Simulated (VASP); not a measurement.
Write the native input for VASP 6.6.1 that does the following.

```yaml
Task: single point
Functional: PBE
Potentials_or_basis: VASP PAW PBE potentials, release 64 (Al, C)
Cutoff: 600 eV
k_mesh: 8 × 8 × 2
Occupations: gaussian, width 0.2 eV
Spin: no spin polarisation
Dipole_correction: no
Further_INCAR_settings: ALGO = Normal; EDIFF = 1e-06; NBANDS = 15
```

The structure of AlC lies in POSCAR:

```
AlC
1.0
    2.5587953308      0.0000000000      0.0000000000
   -1.2793976654      2.2159817595      0.0000000000
    0.0000000000      0.0000000000     10.0005336353
Al C
2 2
Direct
    0.3333333333      0.6666666667      0.3723544365
    0.6666666667      0.3333333333      0.6276455635
    0.3333333333      0.6666666667      0.0000035885
    0.6666666667      0.3333333333     -0.0000035885
```

One way to write it, as run:

INCAR

```
SYSTEM = AlC
PREC = Accurate ; ENCUT = 600
EDIFF = 1E-6 ; ISMEAR = 0
SIGMA = 0.2 ; LREAL = .FALSE.
LASPH = .TRUE. ; NELM = 120
ALGO = Normal ; ISIF = 2
LWAVE = .FALSE. ; LCHARG = .FALSE.
GGA = PE ; NBANDS = 15
GGA_COMPAT = .FALSE.
```

KPOINTS

```
regular mesh
0
G
  8 8 2
  0 0 0
```

Potentials or basis: VASP PAW PBE potentials, release 64 (Al, C).

The run is started by

```bash
$ cat potpaw_PBE.64/Al/POTCAR potpaw_PBE.64/C/POTCAR > POTCAR
$ mpirun -np 1 vasp_std > vasp.out
```

It gave:

The pressure is 0.3 GPa. The largest force is 0.025 eV/Å and the band gap on the k mesh is zero (bands 7 and 8 overlap by 1.64 eV).

Run time: 15 s on 1 thread of Intel(R) Xeon(R) Processor (Emerald Rapids), on a shared host, peak memory 0.17 GiB.
